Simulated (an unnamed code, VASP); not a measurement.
**WSe2 in VASP and in the unnamed code**

The input INCAR:

```
SYSTEM = WSe2
ALGO     = Normal         ! electronic algorithm
EDIFF    = 1E-6           ! SCF threshold, eV
ENCUT    = 520            ! plane-wave cutoff, eV
GGA      = PE             ! functional
GGA_COMPAT= .FALSE.      
ISIF     = 2              ! what is computed and relaxed
ISMEAR   = -1             ! smearing method
KPAR     = 4            
LASPH    = .TRUE.         ! aspherical terms in the spheres
LCHARG   = .TRUE.         ! write CHGCAR
LMAXMIX  = 4              ! l up to which the mixer works
LORBIT   = 11             ! projections on sites
LORBMOM  = .TRUE.       
LREAL    = .FALSE.        ! projectors in reciprocal space
LSORBIT  = .TRUE.         ! spin-orbit coupling
LVHAR    = .TRUE.       
LWAVE    = .FALSE.        ! write WAVECAR
MAGMOM   = 0 0 0 0 0 0 0 0 0 0 0 0 0 0 0 0 0 0 ! initial moments
NBANDS   = 68             ! bands
NELM     = 150            ! most SCF steps
PREC     = Accurate       ! precision mode
SIGMA    = 0.02           ! smearing width, eV
```

KPOINTS

```
k-points
0
G
  12 12 2
  0 0 0
```

File POSCAR:

```
WSe2
1.0
    3.2996683586      0.0000000000      0.0000000000
   -1.6498341793      2.8575966226      0.0000000000
    0.0000000000      0.0000000000     13.1485345606
W Se
2 4
Direct
    0.6666666667      0.3333333333      0.7500000000
    0.3333333333      0.6666666667      0.2500000000
    0.3333333333      0.6666666667      0.8766615406
    0.6666666667      0.3333333333      0.3766615406
    0.3333333333      0.6666666667      0.6233384594
    0.6666666667      0.3333333333      0.1233384594
```

Input for the unnamed code:

```yaml
crystal:
  lattice:
    - [3.2996683586, 0.0, 0.0]
    - [-1.6498341793, 2.8575966226, 0.0]
    - [0.0, 0.0, 13.1485345606]
  atoms:
    - { symbol: W, position: [0.6666666667, 0.3333333333, 0.75] }
    - { symbol: W, position: [0.3333333333, 0.6666666667, 0.25] }
    - { symbol: Se, position: [0.3333333333, 0.6666666667, 0.8766615406] }
    - { symbol: Se, position: [0.6666666667, 0.3333333333, 0.3766615406] }
    - { symbol: Se, position: [0.3333333333, 0.6666666667, 0.6233384594] }
    - { symbol: Se, position: [0.6666666667, 0.3333333333, 0.1233384594] }
kpoints:
  mp_grid: { grid: [12, 12, 2] }
  band_path:
    path:
      - [0.0, 0.0, 0.0]
      - [0.5, 0.0, 0.0]
      - [0.3333333333, 0.3333333333, 0.0]
      - [0.0, 0.0, 0.5]
      - [0.5, 0.0, 0.5]
      - [0.3333333333, 0.3333333333, 0.5]
      - [0.179687, 0.179688, 0.0]
    npoints: 1
hamiltonian:
  xc: pbe
scf:
  occupations: { method: fermi_dirac, width: 0.02 }
  n_extra_bands: 10
magnetization:
  noncollinear: true
  spin_orbit: true
output:
  forces: true
  stress: true
  eigenvalues: true
```

Alike in both runs: task single point; functional PBE; k mesh 12 × 12 × 2; occupations fermi-dirac, width 0.02 eV; non-collinear spin, spin-orbit coupling.

|  | VASP | unnamed code |
| --- | --- | --- |
| version | VASP 6.6.1 | unnamed code |
| potentials or method | VASP PAW PBE potentials, release 64 (W_sv, Se) | plane waves, PAW |
| plane-wave cutoff (eV) | 520 | 420 |
| valence electrons in the cell | 52 | 92 |

```tsv
	VASP	unnamed code	unnamed code less VASP
pressure (GPa)	3.9	3.4	-0.56
traceless stress, the component that is largest in VASP (GPa)	1.14	1.11	-0.035
rms of the force components (eV/Å)	0.168	0.134	-0.0338
```

Atom by atom the forces differ by 0.034 eV/Å (rms over components). VASP's potentials hold 52 valence electrons a cell and the unnamed code's 92, so a difference there can come from the potentials and not from the codes.

Cost of the runs:

- unnamed code: 38 s of wall time on 4 threads of an Intel Xeon Platinum 8259CL (Skylake/Cascade Lake), started by `dft run input.yaml --threads 4 --pin off --max-ram 5529MiB --backend cpu --events-out ev --progress --plain --runs-dir out`.

Each run was timed once on a shared host, so it is rough. A run may also have computed things that aren't shown. The unnamed code was a development build.
